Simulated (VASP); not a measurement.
# K (Fm-3m) in VASP: notebook

The runs below take K through single point, relaxation of cell and atoms, with PBEsol.

All numbers are computed with VASP 6.6.1; they aren't measurements. Logs are shortened: lines on timing, memory, paths and dates and some standing lists are left out, and cuts for length are marked.

### Step 1. The cell of the first run

Symmetry: Fm-3m, No. 225, cubic system. The conventional cell has a = 5.799 Å, b = 5.799 Å, c = 5.799 Å, α = 90.00°, β = 90.00°, γ = 90.00°. K (site symmetry m-3m) has 12 K at 4.10 Å within 5.4 Å.

This isn't the form of K at room conditions, which is bcc.

### Step 2. Single point, PBEsol

INCAR reads:

```
ALGO     = Normal         # electronic algorithm
EDIFF    = 1E-6           # SCF threshold, eV
ENCUT    = 500            # plane-wave cutoff, eV
GGA      = PS             # functional
GGA_COMPAT= False        
ISIF     = 2              # what is computed and relaxed
ISMEAR   = -1             # smearing method
LASPH    = True           # aspherical terms in the spheres
LCHARG   = False          # write CHGCAR
LREAL    = False          # projectors in reciprocal space
LWAVE    = False          # write WAVECAR
NBANDS   = 10             # bands
NELM     = 120            # most SCF steps
PREC     = Accurate       # precision mode
SIGMA    = 0.08           # smearing width, eV
```

KPOINTS reads:

```
k-points
0
Gamma
  12 12 12
```

POSCAR reads:

```
K
1.0
    0.0000000000      2.8995361584      2.8995361584
    2.8995361584      0.0000000000      2.8995361584
    2.8995361584      2.8995361584      0.0000000000
K
1
Direct
    0.0000000000      0.0000000000      0.0000000000
```

Potentials or basis: VASP PAW PBE potentials, release 64 (K_sv).

On the command line:

```console
> cat potpaw_PBE.64/K_sv/POTCAR > POTCAR
> mpirun -np 1 vasp_std > vasp.out
```

OUTCAR:

```text
EDIFF = 1E-6
   ENCUT = 500
   GGA = PS
   ISIF = 2
   ISMEAR = -1
   LASPH = True
   LREAL = False
   NELM = 120
   PREC = Accurate

 ion  position               nearest neighbor table
   1  0.000  0.000  0.000-

  LATTYP: Found a face centered cubic cell.
 ALAT       =     5.7990723168

  Lattice vectors:

 A1 = (   0.0000000000,   2.8995361584,   2.8995361584)
 A2 = (   2.8995361584,   0.0000000000,   2.8995361584)
 A3 = (   2.8995361584,   2.8995361584,   0.0000000000)

Analysis of symmetry for initial positions (statically):
=====================================================================
 Subroutine PRICEL returns:
 Original cell was already a primitive cell.

 Routine SETGRP: Setting up the symmetry group for a
 face centered cubic supercell.

 Subroutine GETGRP returns: Found 48 space group operations
 (whereof 48 operations were pure point group operations)
 out of a pool of 48 trial point group operations.

The static configuration has the point symmetry O_h .

Analysis of symmetry for dynamics (positions and initial velocities):
=====================================================================
 Subroutine PRICEL returns:
 Original cell was already a primitive cell.

 Routine SETGRP: Setting up the symmetry group for a
 face centered cubic supercell.

 Subroutine GETGRP returns: Found 48 space group operations
 (whereof 48 operations were pure point group operations)
 out of a pool of 48 trial point group operations.

The dynamic configuration has the point symmetry O_h .

 Subroutine INISYM returns: Found 48 space group operations
 (whereof 48 operations are pure point group operations),
 and found     1 'primitive' translations

----------------------------------------------------------------------------------------

                                     Primitive cell

  volume of cell :      48.7546

  direct lattice vectors                    reciprocal lattice vectors
     0.000000000  2.899536158  2.899536158    -0.172441374  0.172441374  0.172441374
     2.899536158  0.000000000  2.899536158     0.172441374 -0.172441374  0.172441374
     2.899536158  2.899536158  0.000000000     0.172441374  0.172441374 -0.172441374

  length of vectors
     4.100563360  4.100563360  4.100563360     0.298677222  0.298677222  0.298677222

  position of ions in fractional coordinates (direct lattice)
     0.000000000  0.000000000  0.000000000

  ion indices of the primitive-cell ions
[... 78 lines left out ...]
   IBRION =     -1    ionic relax: 0-MD 1-quasi-New 2-CG
   NFREE  =      0    steps in history (QN), initial steepest desc. (CG)
   ISIF   =      2    stress and relaxation
   ISYM   =      2    0-nonsym 1-usesym 2-fastsym
   POTIM  = 0.5000    time-step for ionic-motion
   TEBEG  =    0.0;   TEEND  =   0.0 temperature during run
   PSTRESS=    0.0 pullay stress
   NELECT =       9.0000    total number of electrons
   NUPDOWN=      -1.0000    fix difference up-down
   EMIN   =  10.00;   EMAX   =-10.00  energy-range for DOS
   EFERMI =   0.00;   METHOD = LEGACY
   ISMEAR =    -1;   SIGMA  =   0.08  broadening in eV -4-tet -1-fermi 0-gaus
   EFERMI_NEDOS =   21; number of points for ismear=-14 and -15
   IALGO  =     38    algorithm
   IMIX   =      4    mixing-type and parameters
     AMIX     =   0.40;   BMIX     =  1.00
     AMIX_MAG =   1.60;   BMIX_MAG =  1.00
  volume/ion in A,a.u.               =      48.75       329.01
  Fermi-wavevector in a.u.,A,eV,Ry     =   0.932146  1.761500 11.822043  0.868896
  Thomas-Fermi vector in A             =   2.058713
   LORBIT       =      0    0 simple, 1 ext, 2 COOP (PROOUT), +10 PAW based schemes
   GGA     = PS    functional components
   LHFCALC =     F    Hartree Fock is set to
   AEXX    =    0.0000 exact exchange contribution
   IVDW    =     0    specifies the selected vdW correction
   LEPSILON=     F    determine dielectric tensor
   LRPA    =     F    only Hartree local field effects (RPA)
 non-spin polarized calculation
  energy-cutoff  :      500.00
  volume of cell :       48.75
 maximum number of plane-waves:      1258
 NGX is ok and might be reduce to    30

 number of electron       8.9999998 magnetization

 Free energy of the ion-electron system (eV)
  ---------------------------------------------------
  ext. energy  EPLUGINS =         0.00000000
  ---------------------------------------------------
  free energy    TOTEN  =        -0.99532367 eV

  energy without entropy =       -0.98110424  energy(sigma->0) =       -0.98821395

 E-fermi :   0.9399     XC(G=0):  -6.8381

 val. band max:        0.9366050860   @ k =  -0.4167   0.0833   0.0000
 cond. band min:       1.0257027396   @ k =   0.5000   0.3333   0.0833
 fundamental gap:      0.0890976537
 Fermi energy:         0.9398971366

 k-point     1 :       0.0000    0.0000    0.0000
  band No.  band energies     occupation
      1     -30.9159      2.00000
      2     -14.3546      2.00000
      3     -14.3546      2.00000
      4     -14.3546      2.00000
      5      -1.8543      2.00000
      6       5.4496      0.00000
      7       5.4496      0.00000
      8       5.4496      0.00000
      9       7.0877      0.00000
     10       7.0877      0.00000
[... 287 lines left out ...]
 k-point    24 :      -0.4167    0.1667    0.0000
  band No.  band energies     occupation
      1     -30.8882      2.00000
      2     -14.5994      2.00000
      3     -14.4375      2.00000
      4     -14.3983      2.00000
      5       1.4299      0.00437
      6       2.0172      0.00000
      7       4.3187      0.00000
      8       5.4850      0.00000
      9       7.8183      0.00000
     10       7.9315      0.00000

 [... further k-points ...]

------------------------ aborting loop because EDIFF is reached ----------------------------------------

  FORCE on cell =-STRESS in cart. coord.  units (eV):
  Direction    XX          YY          ZZ          XY          YZ          ZX
  --------------------------------------------------------------------------------------
  -------------------------------------------------------------------------------------
  Total        0.8540341      0.8540341      0.8540341      0.0000000      0.0000000     -0.0000000
  in kB       28.0653331     28.0653331     28.0653331      0.0000000      0.0000000     -0.0000000
  external PRESSURE =      28.0653331 kB  Pullay stress =       0.0000000 kB

 VOLUME and BASIS-vectors are now :
 -----------------------------------------------------------------------------
  energy-cutoff  :      500.00
  volume of cell :       48.75
      direct lattice vectors                 reciprocal lattice vectors
     0.000000000  2.899536158  2.899536158    -0.172441374  0.172441374  0.172441374
     2.899536158  0.000000000  2.899536158     0.172441374 -0.172441374  0.172441374
     2.899536158  2.899536158  0.000000000     0.172441374  0.172441374 -0.172441374

 POSITION                                       TOTAL-FORCE (eV/Angst)
 -----------------------------------------------------------------------------------
      0.00000      0.00000      0.00000         0.000000     -0.000000      0.000000
 -----------------------------------------------------------------------------------
    total drift:                               -0.000000     -0.000000      0.000000

  FREE ENERGIE OF THE ION-ELECTRON SYSTEM (eV)
  ---------------------------------------------------
  free  energy   TOTEN  =        -0.9953236708 eV

  energy  without entropy=       -0.9811042378  energy(sigma->0) =       -0.98821395
```

OSZICAR:

```text
N       E                     dE             d eps       ncg     rms          rms(c)
DAV:   1     0.456639344558E+02    0.45664E+02   -0.38938E+03  1440   0.720E+02
DAV:   2     0.470305899035E+00   -0.45194E+02   -0.44366E+02  1562   0.202E+02
DAV:   3    -0.952942922516E+00   -0.14232E+01   -0.14146E+01  2170   0.278E+01
DAV:   4    -0.999682839150E+00   -0.46740E-01   -0.46631E-01  1856   0.418E+00
DAV:   5    -0.100181801032E+01   -0.21352E-02   -0.21347E-02  2156   0.583E-01    0.339E+00
DAV:   6    -0.996326293854E+00    0.54917E-02   -0.89188E-03  1776   0.748E-01    0.224E+00
DAV:   7    -0.995506335159E+00    0.81996E-03   -0.14483E-02  1750   0.849E-01    0.166E-01
DAV:   8    -0.995321404863E+00    0.18493E-03   -0.22902E-03  1838   0.488E-01    0.553E-02
DAV:   9    -0.995322790690E+00   -0.13858E-05   -0.26706E-05  1754   0.416E-02    0.293E-02
DAV:  10    -0.995323670816E+00   -0.88013E-06   -0.81940E-06  1880   0.231E-02
   1 F= -.99532367E+00 E0= -.98821395E+00  d E =-.142194E-01
```

It took 35 s on 1 thread of Intel Xeon 8481C, shared host; peak memory 0.18 GiB.

What came out:

```
Free energy            : -0.9953 eV
Pressure               : 2.8 GPa
Band gap on the k mesh : zero (an odd number of electrons rules out a gap without spin polarisation)
```

Caveat: the PAW data sets were made with another functional, which shifts forces and pressure a little.

### Step 3. Relaxation of cell and atoms, PBEsol, target pressure 2.8 GPa, at which the enthalpy is minimised

INCAR reads:

```
PREC     = Accurate       # precision mode
ENCUT    = 500            # plane-wave cutoff, eV
EDIFF    = 1E-7           # SCF threshold, eV
ISMEAR   = -1             # smearing method
SIGMA    = 0.08           # smearing width, eV
LREAL    = F              # projectors in reciprocal space
LASPH    = T              # aspherical terms in the spheres
NELM     = 120            # most SCF steps
ALGO     = Normal         # electronic algorithm
ISIF     = 3              # what is computed and relaxed
LWAVE    = F              # write WAVECAR
LCHARG   = F              # write CHGCAR
GGA      = PS             # functional
IBRION   = 2              # ionic algorithm
NSW      = 32             # ionic steps
EDIFFG   = -0.005         # ionic threshold
PSTRESS  = 28.0         
GGA_COMPAT= F            
NELMIN   = 4
```

KPOINTS reads:

```
regular mesh
0
Gamma
  12 12 12
```

POSCAR is that of step 2.

Potentials or basis: VASP PAW PBE potentials, release 64 (K_sv).

On the command line:

```console
> cat potpaw_PBE.64/K_sv/POTCAR > POTCAR
> mpirun -np 1 vasp_std > vasp.out
```

OUTCAR:

```text
PREC = Accurate
   ENCUT = 500
   EDIFF = 1E-7
   ISMEAR = -1
   LREAL = F
   LASPH = T
   NELM = 120
   ISIF = 3
   GGA = PS
   IBRION = 2
   NSW = 32
   EDIFFG = -0.005
   PSTRESS = 28.0
   NELMIN = 4

 ion  position               nearest neighbor table
   1  0.000  0.000  0.000-

  LATTYP: Found a face centered cubic cell.
 ALAT       =     5.7990723168

  Lattice vectors:

 A1 = (   0.0000000000,   2.8995361584,   2.8995361584)
 A2 = (   2.8995361584,   0.0000000000,   2.8995361584)
 A3 = (   2.8995361584,   2.8995361584,   0.0000000000)

Analysis of symmetry for initial positions (statically):
=====================================================================
 Subroutine PRICEL returns:
 Original cell was already a primitive cell.

 Routine SETGRP: Setting up the symmetry group for a
 face centered cubic supercell.

 Subroutine GETGRP returns: Found 48 space group operations
 (whereof 48 operations were pure point group operations)
 out of a pool of 48 trial point group operations.

The static configuration has the point symmetry O_h .

Analysis of symmetry for dynamics (positions and initial velocities):
=====================================================================
 Subroutine PRICEL returns:
 Original cell was already a primitive cell.

 Routine SETGRP: Setting up the symmetry group for a
 face centered cubic supercell.

 Subroutine GETGRP returns: Found 48 space group operations
 (whereof 48 operations were pure point group operations)
 out of a pool of 48 trial point group operations.

The dynamic configuration has the point symmetry O_h .

 Subroutine INISYM returns: Found 48 space group operations
 (whereof 48 operations are pure point group operations),
 and found     1 'primitive' translations

----------------------------------------------------------------------------------------

                                     Primitive cell

  volume of cell :      48.7546

  direct lattice vectors                    reciprocal lattice vectors
[... 110 lines left out ...]
   GGA     = PS    functional components
   LHFCALC =     F    Hartree Fock is set to
   AEXX    =    0.0000 exact exchange contribution
   IVDW    =     0    specifies the selected vdW correction
   LEPSILON=     F    determine dielectric tensor
   LRPA    =     F    only Hartree local field effects (RPA)
 conjugate gradient relaxation of ions
 non-spin polarized calculation
  energy-cutoff  :      500.00
  volume of cell :       48.75
 maximum number of plane-waves:      1258
 NGX is ok and might be reduce to    30

 number of electron       8.9999998 magnetization

 Free energy of the ion-electron system (eV)
  ---------------------------------------------------
  ext. energy  EPLUGINS =         0.00000000
  ---------------------------------------------------
  free energy    TOTEN  =        -0.99532332 eV

  energy without entropy =       -0.98110383  energy(sigma->0) =       -0.98821358

 E-fermi :   0.9399     XC(G=0):  -6.8382

 val. band max:        0.9365941289   @ k =  -0.4167   0.0833   0.0000
 cond. band min:       1.0256715326   @ k =   0.5000   0.3333   0.0833
 fundamental gap:      0.0890774037
 Fermi energy:         0.9398735580

 k-point     1 :       0.0000    0.0000    0.0000
  band No.  band energies     occupation
      1     -30.9162      2.00000
      2     -14.3548      2.00000
      3     -14.3548      2.00000
      4     -14.3548      2.00000
      5      -1.8543      2.00000
      6       5.4496      0.00000
      7       5.4496      0.00000
      8       5.4496      0.00000
[... 243 lines left out ...]
 k-point    24 :      -0.4167    0.1667    0.0000
  band No.  band energies     occupation
      1     -30.8884      2.00000
      2     -14.5996      2.00000
      3     -14.4378      2.00000
      4     -14.3985      2.00000
      5       1.4299      0.00437
      6       2.0171      0.00000
      7       4.3187      0.00000
      8       5.4850      0.00000

 [... further k-points ...]

------------------------ aborting loop because EDIFF is reached ----------------------------------------

  FORCE on cell =-STRESS in cart. coord.  units (eV):
  Direction    XX          YY          ZZ          XY          YZ          ZX
  --------------------------------------------------------------------------------------
  -------------------------------------------------------------------------------------
  Total        0.8544517      0.8544517      0.8544517     -0.0000000     -0.0000000      0.0000000
  in kB       28.0790573     28.0790573     28.0790573     -0.0000000     -0.0000000      0.0000000
  external PRESSURE =       0.0790573 kB  Pullay stress =      28.0000000 kB

 VOLUME and BASIS-vectors are now :
 -----------------------------------------------------------------------------
  energy-cutoff  :      500.00
  volume of cell :       48.75
      direct lattice vectors                 reciprocal lattice vectors
     0.000000000  2.899536158  2.899536158    -0.172441374  0.172441374  0.172441374
     2.899536158  0.000000000  2.899536158     0.172441374 -0.172441374  0.172441374
     2.899536158  2.899536158  0.000000000     0.172441374  0.172441374 -0.172441374

 POSITION                                       TOTAL-FORCE (eV/Angst)
 -----------------------------------------------------------------------------------
      0.00000      0.00000      0.00000        -0.000000      0.000000      0.000000
 -----------------------------------------------------------------------------------
    total drift:                               -0.000000     -0.000000      0.000000

  FREE ENERGIE OF THE ION-ELECTRON SYSTEM (eV)
  ---------------------------------------------------
  free  energy   TOTEN  =        -0.9953233240 eV

  energy  without entropy=       -0.9811038324  energy(sigma->0) =       -0.98821358

  enthalpy is  TOTEN    =        -0.1432773446 eV   P V=        0.8520459794

 reached required accuracy - stopping structural energy minimisation
```

OSZICAR:

```text
N       E                     dE             d eps       ncg     rms          rms(c)
DAV:   1     0.477905230390E+02    0.47791E+02   -0.39148E+03  1152   0.887E+02
DAV:   2     0.217559866564E+00   -0.47573E+02   -0.47372E+02  1168   0.227E+02
DAV:   3    -0.969200686696E+00   -0.11868E+01   -0.11831E+01  1760   0.334E+01
DAV:   4    -0.100162966506E+01   -0.32429E-01   -0.32004E-01  1720   0.358E+00
DAV:   5    -0.100183760539E+01   -0.20794E-03   -0.20785E-03  1904   0.223E-01    0.339E+00
DAV:   6    -0.996351277316E+00    0.54863E-02   -0.92064E-03  1536   0.921E-01    0.224E+00
DAV:   7    -0.995508107150E+00    0.84317E-03   -0.14672E-02  1352   0.105E+00    0.164E-01
DAV:   8    -0.995319752954E+00    0.18835E-03   -0.21623E-03  1592   0.578E-01    0.558E-02
DAV:   9    -0.995322157115E+00   -0.24042E-05   -0.27880E-05  1824   0.465E-02    0.212E-02
DAV:  10    -0.995323657815E+00   -0.15007E-05   -0.81492E-06  1624   0.289E-02    0.368E-03
DAV:  11    -0.995323281651E+00    0.37616E-06   -0.12584E-07  1760   0.407E-03    0.191E-03
DAV:  12    -0.995323323981E+00   -0.42330E-07   -0.15042E-08   880   0.200E-03
   1 F= -.14327734E+00 E0= -.13616760E+00  d E =-.143277E+00
```

CONTCAR:

```text
K
   1.00000000000000
     0.0000000000000000    2.8995361584000001    2.8995361584000001
     2.8995361584000001    0.0000000000000000    2.8995361584000001
     2.8995361584000001    2.8995361584000001    0.0000000000000000
  K
     1
Direct
     0.0000000000000000    0.0000000000000000    0.0000000000000000

  0.00000000E+00  0.00000000E+00  0.00000000E+00
```

It used 30 s of CPU time on 1 thread of Intel Xeon 8481C (shared host).

What came out:

```
Free energy             : -0.9953 eV
Pressure after relaxing : 2.8 GPa
Band gap on the k mesh  : zero (an odd number of electrons rules out a gap without spin polarisation)
```

Final structure:
```cif
data_structure
_symmetry_space_group_name_H-M 'P 1'
_symmetry_Int_Tables_number 1
_cell_length_a 4.1006
_cell_length_b 4.1006
_cell_length_c 4.1006
_cell_angle_alpha 60.000
_cell_angle_beta 60.000
_cell_angle_gamma 60.000
_cell_volume 48.75
loop_
_atom_site_label
_atom_site_type_symbol
_atom_site_fract_x
_atom_site_fract_y
_atom_site_fract_z
_atom_site_occupancy
K1 K 0.00000 0.00000 0.00000 1
```

Caveat: the cell is relaxed towards a set pressure, so the run minimises the enthalpy, not the energy; the PAW data sets were made with another functional, which shifts forces and pressure a little.

The gap in the log of VASP goes by the Fermi energy; the results here count the filled bands.